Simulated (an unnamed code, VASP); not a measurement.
# VH2: VASP beside the unnamed code

```
CELL_PARAMETERS angstrom
2.08209 2.08209 0.00000
-2.08209 2.08209 0.00000
0.17667 0.17667 4.16418
ATOMIC_POSITIONS crystal
V 0.00000 0.00000 0.00000
V 0.50000 0.50000 0.50000
H 0.98615 0.50000 0.75058
H 0.51385 0.00000 0.74942
H 0.48615 0.00000 0.25058
H 0.01385 0.50000 0.24942
```

Change from the starting cell: shear of c along a, cell held, atoms relaxed: +6.0 %.

Alike in both runs: functional PBEsol; k mesh 12 × 12 × 8; occupations gaussian, width 0.1 eV; no spin polarisation.

The unnamed code relaxed the structure, and its values are those at the end. VASP's run is a single point on that final structure, the one shown.

```csv
,VASP,unnamed code
version,VASP 6.6.1,unnamed code
potentials or method,"VASP PAW PBE potentials, release 64 (V_sv, H)","scalar-relativistic, plane waves, PAW"
plane-wave cutoff (eV),520,420
valence electrons in the cell,30,30
```

The unnamed code gave:

| Property | Result |
| --- | --- |
| gap on the k mesh at the Fermi level (eV) | none |
| pressure (GPa) | 0.1 |

Task: What did VASP give for the same quantities?

Result: gap on the k mesh at the Fermi level (eV): none; pressure (GPa): 0.2.

VASP's potentials were made for PBE, not for PBEsol. A gap of «none» marks a metal or a gap that the smearing closes. The unnamed code's warnings: stress scf threshold loose.

How long it took:

|  | VASP | unnamed code |
| --- | --- | --- |
| wall time | not given | 20 s |
| run on | 1 core | 1 thread |
| processor | Intel Xeon Platinum 8175M (Skylake/Cascade Lake) | Intel Xeon 6975P-C (Granite Rapids) |
| launch command | `mpirun -np 1 vasp_std > vasp.out` | `dft run input.yaml --threads 1 --pin off --max-ram 2560MiB --backend cpu --events-out ev --progress --plain --runs-dir out` |

Each time is that of a single run on a shared host, so it is rough. The unnamed code's time covers its whole relaxation, of 3 steps. The unnamed code was a development build. These times show the scale of the cost.
